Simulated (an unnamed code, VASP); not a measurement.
# Si in VASP and in the unnamed code

The input INCAR:

```
SYSTEM = Si
ALGO = Normal
DIPOL = 0.5 0.5 0.328
EDIFF = 1E-7
ENCUT = 520
GGA = CA
IDIPOL = 3
ISIF = 2
ISMEAR = 0
ISPIN = 2
LASPH = .TRUE.
LCHARG = .FALSE.
LDIPOL = .TRUE.
LORBIT = 11
LREAL = .FALSE.
LWAVE = .FALSE.
MAGMOM = 0 0 0 0 2
NBANDS = 22
NELM = 150
PREC = Accurate
SIGMA = 0.05
```

File KPOINTS:

```
k-points
0
G
  7 7 1
  0 0 0
```

File POSCAR:

```
Si
1.0
    3.8195065206      0.0000000000      0.0000000000
    0.0000000000      3.8195065206      0.0000000000
    0.0000000000      0.0000000000     21.0645252450
Si
5
Direct
    0.0000000000      0.5000000000      0.1898927203
    0.0000000000      0.0000000000      0.2540004780
    0.5000000000      0.0000000000      0.3202822601
    0.5000000000      0.5000000000      0.3828486591
    0.8750000000      0.8750000000      0.4953600959
```

Input for the unnamed code:

```yaml
crystal:
  lattice:
    - [3.8195065206, 0.0, 0.0]
    - [0.0, 3.8195065206, 0.0]
    - [0.0, 0.0, 21.064525245]
  atoms:
    - { symbol: Si, position: [0.0, 0.5, 0.1898927203] }
    - { symbol: Si, position: [0.0, 0.0, 0.254000478] }
    - { symbol: Si, position: [0.5, 0.0, 0.3202822601] }
    - { symbol: Si, position: [0.5, 0.5, 0.3828486591] }
    - { symbol: Si, position: [0.875, 0.875, 0.4953600959], spin: 2.0 }
basis:
  ecutwfc: 420
kpoints:
  mp_grid: { grid: [7, 7, 1] }
hamiltonian:
  xc: lda
  pseudopotentials: { kind: paw, paw: { folder: soft_1 } }
scf:
  occupations: { method: gaussian, width: 0.05 }
output:
  forces: true
  eigenvalues: true
  populations: true
magnetization:
  spin_polarized: true
efield:
  axis: 3
  dipole_correction: true
  ramp_width: 0.04
```

Alike in both runs: task single point; functional LDA; k mesh 7 × 7 × 1; occupations gaussian, width 0.05 eV; collinear spin.

|  | VASP | unnamed code |
| --- | --- | --- |
| version | VASP 6.6.1 | unnamed code |
| potentials or method | VASP PAW LDA potentials, release 64 (Si), cutoff 520 eV | scalar-relativistic, plane waves, PAW |
| valence electrons in the cell | 20 | 20 |

```tsv
	VASP	unnamed code	unnamed code less VASP
gap on the k mesh at the Fermi level (eV)	none	none	-
rms of the force components (eV/Å)	0.598	0.594	-0.0046
net moment per atom (μB)	0.08	0.09	+0.015
size of the moment on the site where the two differ most (μB)	0.09	0.20	+0.111
```

LDA's correlation is that of Perdew and Zunger in VASP and of Perdew and Wang (1992) in the unnamed code. Site moments also hang on the region over which each program counts them. Atom by atom the forces differ by 0.009 eV/Å (rms over components). A gap of «none» marks a metal or a gap that the smearing closes.

Run times:

- unnamed code: 47 s of wall time on 1 thread of an Arm Neoverse V1, started by `dft run input.yaml --threads 1 --pin off --max-ram 3072MiB --backend cpu --events-out ev --progress --plain --runs-dir out`.

Each time is that of a single run on a host shared with other jobs, which can slow it. A run may also have computed things that aren't shown. The unnamed code was a development build. These times show the scale of the cost.
